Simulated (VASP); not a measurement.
Here is a VASP 6.6.1 calculation.

Contents of INCAR:

```
SYSTEM = CoO
ALGO = Normal ; EDIFF = 1E-6
ENCUT = 600 ; GGA = PE
GGA_COMPAT = .False. ; ISIF = 2
ISMEAR = 0 ; LASPH = .True.
LCHARG = .False. ; LDAU = .True.
LDAUJ = 0 0 ; LDAUL = 2 -1
LDAUPRINT = 1 ; LDAUTYPE = 2
LDAUU = 3.32 0 ; LMAXMIX = 4
LREAL = .False. ; LWAVE = .False.
NBANDS = 14 ; NELM = 200
PREC = Accurate ; SIGMA = 0.02
```

KPOINTS

```
k-points
0
Gamma
  10 10 10
  0 0 0
```

The input POSCAR:

```
CoO
1.0
    2.8122022859      0.0000000000      0.0000000000
    0.0000000000      2.8122022859      0.0000000000
    0.0000000000      0.0000000000      2.8122022859
Co O
1 1
Direct
    0.0000000000      0.0000000000      0.0000000000
    0.5000000000      0.5000000000      0.5000000000
```

Potentials or basis: VASP PAW PBE potentials, release 64 (Co, O).

Command:

```console
$ cat potpaw_PBE.64/Co/POTCAR potpaw_PBE.64/O/POTCAR > POTCAR
$ mpirun -np 1 vasp_std > vasp.out
```

Q: What does it give for the pressure?

A: -33.8 GPa.

Q: Predict the band gap on the k mesh.

A: Zero (an odd number of electrons rules out a gap without spin polarisation).

Eigenvalues of the final occupation matrices:
| site | spin | trace | eigenvalues |
| --- | --- | --- | --- |
| site 1 d | 1 | 3.66 | 0.59 0.59 0.59 0.94 0.94 |
| site 1 d | 2 | 3.66 | 0.59 0.59 0.59 0.94 0.94 |

Caveat: the cell stands under tension; an odd number of electrons without spin polarisation forces a metal; a magnetic or distorted state may lie lower; the run has no spin polarisation; U without spin polarisation on a metal has little footing. Spin polarisation is off, so any magnetic state and its effect on volume and gap are missing.

Timing: the PBE+U single point behind this (2 atoms in its input) needed 17 s (wall time) on one MPI rank of Intel Xeon 8481C. The host was shared with other jobs, which can slow a run.
